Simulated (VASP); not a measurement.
Crystal: PrMgH.

```
Pr Mg H
1.0
     4.05315    0.00000    0.00000
    -2.02657    3.51013    0.00000
     0.00000    0.00000    4.31409
Pr Mg H
1 1 1
Direct
  0.00000 0.00000 0.00000
  0.66667 0.33333 0.50000
  0.33333 0.66667 0.50000
```

| Property | Result |
| --- | --- |
| Program | VASP 6.6.1 |
| Task | relaxation of cell and atoms |
| Functional | PBE |
| Potentials or basis | VASP PAW PBE potentials, release 64 (Pr, Mg, H) |
| Cutoff | 600 eV |
| k mesh | 12 × 12 × 12 |
| Occupations | gaussian, width 0.1 eV |
| Spin | no spin polarisation |

At the start: pressure 7.3 GPa; volume 20.46 Å³/atom.

**Question.** Where does the relaxation end?

**Answer.** Over 24 steps the energy falls by 144.5 meV/atom and the volume is 17.68 Å³/atom (-13.6 %); space group P-6m2 (No. 187, to 0.05 Å).

The path:
| step | energy change (eV) | largest force (eV/Å) | pressure (GPa) | volume (Å³) |
| --- | --- | --- | --- | --- |
| 1 | 0.0000 | 0.0000 | 7.29 | 61.38 |
| 2 | 0.0726 | 0.0000 | 63.99 | 70.00 |
| 3 | 1.4791 | 0.0000 | -9.79 | 100.38 |
| 4 | 0.8539 | 0.0000 | -4.08 | 94.95 |
| 5 | 0.7923 | 0.0000 | -2.42 | 91.56 |
| 6 | 0.3081 | 0.0000 | -7.90 | 80.32 |
| 7 | 0.2148 | 0.0000 | 2.73 | 75.05 |
| 8 | 0.2846 | 0.0000 | 1.13 | 76.50 |
| 9 | 0.2974 | 0.0000 | 1.49 | 77.59 |
| 10 | 0.3525 | 0.0000 | 0.93 | 78.95 |
| 11 | 0.3570 | 0.0000 | 1.56 | 79.63 |
| 12 | 0.3999 | 0.0000 | 0.66 | 80.61 |
| 13 | 0.4109 | 0.0000 | -12.64 | 83.47 |
| 14 | 0.4545 | 0.0000 | -1.13 | 81.19 |
| 15 | 0.4160 | 0.0000 | -0.56 | 80.45 |
| 16 | 0.3207 | 0.0000 | -6.86 | 78.21 |
| 17 | 0.1394 | 0.0000 | -1.12 | 73.69 |
| 18 | -0.2109 | 0.0000 | -4.40 | 64.53 |
| 19 | -0.1874 | 0.0000 | 7.18 | 46.37 |
| 20 | -0.3933 | 0.0000 | -2.26 | 57.88 |
| 21 | -0.4328 | 0.0000 | -0.27 | 53.98 |
| 22 | -0.4338 | 0.0000 | -0.27 | 53.30 |
| 23 | -0.4251 | 0.0000 | 1.34 | 51.63 |
| 24 | -0.4335 | 0.0000 | 0.07 | 53.04 |

Final structure:
```
Pr Mg H
1.0
     3.27595    0.00000    0.00000
    -1.63797    2.83705    0.00000
     0.00000    0.00000    5.70646
Pr Mg H
1 1 1
Direct
  0.00000 0.00000 0.00000
  0.66667 0.33333 0.50000
  0.33333 0.66667 0.50000
```

Caveat: without U or exact exchange the f levels are misplaced, which can close gaps and shift moments and volumes.

Cost: the PBE cell relaxation behind this (3 atoms in its input) took 81 min of wall time on one MPI rank of Intel Xeon 6975P-C (Granite Rapids). The command was `mpirun -np 1 vasp_std > vasp.out`. The host was shared with other jobs.
